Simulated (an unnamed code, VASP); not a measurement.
Two plane-wave programs on H

The input INCAR:

```
  ALGO = Normal
  EDIFF = 1E-7
  EDIFFG = -0.01
  ENCUT = 1230
  GGA = RE
  GGA_COMPAT = F
  IBRION = 2
  ISIF = 3
  ISMEAR = -1
  LASPH = T
  LCHARG = F
  LREAL = F
  LWAVE = F
  NELM = 120
  NELMIN = 4
  NSW = 60
  PREC = Accurate
  SIGMA = 0.05
```

File KPOINTS:

```
k-points
0
Gamma
  11 11 11
```

File POSCAR:

```
H
1.0
   -1.6915344700      1.6915344700      2.0584739900
    1.6915344700     -1.6915344700      2.0584739900
    1.6915344700      1.6915344700     -2.0584739900
H
2
Direct
    0.0901377100      0.0901377100      0.0000000000
    0.9098622900      0.9098622900      0.0000000000
```

File input.yaml:

```yaml
crystal:
  lattice:
    - [-1.69153447, 1.69153447, 2.05847399]
    - [1.69153447, -1.69153447, 2.05847399]
    - [1.69153447, 1.69153447, -2.05847399]
  atoms:
    - { symbol: H, position: [0.09013771, 0.09013771, 0.0] }
    - { symbol: H, position: [0.90986229, 0.90986229, 0.0] }
hamiltonian:
  xc: revpbe
  pseudopotentials: { kind: paw }
kpoints:
  mp_grid: { grid: [11, 11, 11] }
scf:
  occupations: { method: fermi_dirac, width: 0.05 }
output:
  forces: true
  stress: true
  eigenvalues: true
relax:
  f_tol: 0.01
  max_steps: 40
  cell: { stress_tol: 0.05 }
```

Alike in both runs: task relaxation of cell and atoms; functional revPBE; k mesh 11 × 11 × 11; occupations fermi-dirac, width 0.05 eV; no spin polarisation.

```csv
,VASP,unnamed code
version,VASP 6.6.1,unnamed code
potentials or method,"VASP PAW PBE potentials, release 64 (H_h)",unnamed-code PAW
plane-wave cutoff (eV),1230,420
valence electrons in the cell,2,2
```

The unnamed code gave:

```
gap on the k mesh at the Fermi level, each at its own relaxed structure (eV)  : 9.80
relaxed volume (Å³/atom)                                                      : 24.67
relaxed length of the cell vector where the two differ most in proportion (Å) : 4.037
```

**Question.** Estimate VASP's values.

**Answer.** gap on the k mesh at the Fermi level, each at its own relaxed structure (eV): 9.76; relaxed volume (Å³/atom): 19.73; relaxed length of the cell vector where the two differ most in proportion (Å): 3.744.

VASP's potentials were made for PBE, not for revPBE. One of these differences is far larger than is usual between the two programs; its cause wasn't traced.

Noted on VASP's run: the volume moved by over 15 %. Noted on the unnamed code's run: the potentials were made for another functional, which shifts forces and pressure; the volume moved by over 15 %; odd divisions of the mesh miss points on the zone boundary, where band edges often lie, so the gap on the mesh can be too wide; the plane-wave basis is chosen anew once the cell has moved, so the energies of steps on either side of that aren't comparable.

Run times:

|  | VASP | unnamed code |
| --- | --- | --- |
| wall time | not given | 13 s |
| run on | 1 core | 2 threads |
| processor | Intel Xeon Platinum 8259CL (Skylake/Cascade Lake) | Arm Neoverse V2 |
| launch command | `mpirun -np 1 vasp_std > vasp.out` | `dft run input.yaml --threads 2 --pin off --max-ram 5632MiB --backend cpu --events-out ev --progress --plain --runs-dir out` |

Each time is that of a single run on a shared host, so it is rough. The unnamed code's time covers its whole relaxation, of 18 steps. The unnamed code was a development build. These times show the scale of the cost.
